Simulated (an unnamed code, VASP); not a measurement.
# Two plane-wave programs on NbC

The input POSCAR:

```
NbC
1.0
    0.0000000000      2.2345500000      2.2345500000
    2.2345500000      0.0000000000      2.2345500000
    2.2345500000      2.2345500000      0.0000000000
Nb C
1 1
Direct
    0.0000000000      0.0000000000      0.0000000000
    0.5000000000      0.5000000000      0.5000000000
```

INCAR.step1

```
SYSTEM = NbC
ALGO = Normal
EDIFF = 1E-5
ENCUT = 520
GGA = PE
GGA_COMPAT = .False.
ISIF = 2
ISMEAR = 1
LASPH = .True.
LCHARG = .False.
LREAL = .False.
LWAVE = .True.
NBANDS = 16
NELM = 120
PREC = Accurate
SIGMA = 0.15
```

Contents of INCAR.step2:

```
SYSTEM = NbC
AEXX = 0.25
ALGO = Normal
EDIFF = 1E-6
ENCUT = 520
GGA = PE
GGA_COMPAT = .False.
ISIF = 2
ISMEAR = 1
ISTART = 1
IVDW = 12
LASPH = .True.
LCHARG = .False.
LHFCALC = .True.
LREAL = .False.
LWAVE = .False.
NBANDS = 16
NELM = 120
PREC = Accurate
PRECFOCK = Normal
SIGMA = 0.15
```

The input KPOINTS:

```
k-points
0
Gamma
  7 7 7
  0 0 0
```

The input input.yaml:

```yaml
crystal:
  lattice:
    - [0.0, 2.23455, 2.23455]
    - [2.23455, 0.0, 2.23455]
    - [2.23455, 2.23455, 0.0]
  atoms:
    - { symbol: Nb, position: [0.0, 0.0, 0.0] }
    - { symbol: C, position: [0.5, 0.5, 0.5] }
hamiltonian:
  xc: pbe0
  pseudopotentials: { kind: nc, accuracy: standard }
  dispersion: d3bj
kpoints:
  mp_grid: { grid: [7, 7, 7] }
scf:
  occupations: { method: cold, width: 0.15 }
  n_extra_bands: 6
output:
  forces: true
  stress: true
  eigenvalues: true
  dos: { projected: false, de: 0.05 }
```

Alike in both runs: functional PBE0; dispersion D3(BJ); k mesh 7 × 7 × 7; no spin polarisation.

|  | VASP | unnamed code |
| --- | --- | --- |
| version | VASP 6.6.1 | unnamed code |
| potentials or method | VASP PAW PBE potentials, release 64 (Nb_sv, C) | PseudoDojo standard (PBE files) |
| plane-wave cutoff (eV) | 520 | 1116 |
| occupations | methfessel-paxton of order 1, width 0.15 eV | cold, width 0.15 eV |
| valence electrons in the cell | 17 | 17 |
| task | single point | density of states |

|  | VASP | unnamed code | unnamed code less VASP |
| --- | --- | --- | --- |
| gap on the k mesh at the Fermi level (eV) | none | none | - |
| pressure (GPa) | -12.5 | -9.5 | +2.99 |

A gap of «none» marks a metal or a gap that the smearing closes.

How long it took:

|  | VASP | unnamed code |
| --- | --- | --- |
| wall time | not given | 95 s |
| run on | 1 core | 1 thread |
| processor | Intel Xeon 6975P-C (Granite Rapids) | Arm Neoverse V1 |
| launch command | `mpirun -np 1 vasp_std > vasp.out` | `dft run input.yaml --threads 1 --pin off --max-ram 2560MiB --backend cpu --events-out ev --progress --plain --runs-dir out` |

Each time is that of a single run on a host shared with other jobs, which can slow it. A run may also have computed things that aren't shown. The unnamed code was a development build. These times show the scale of the cost.
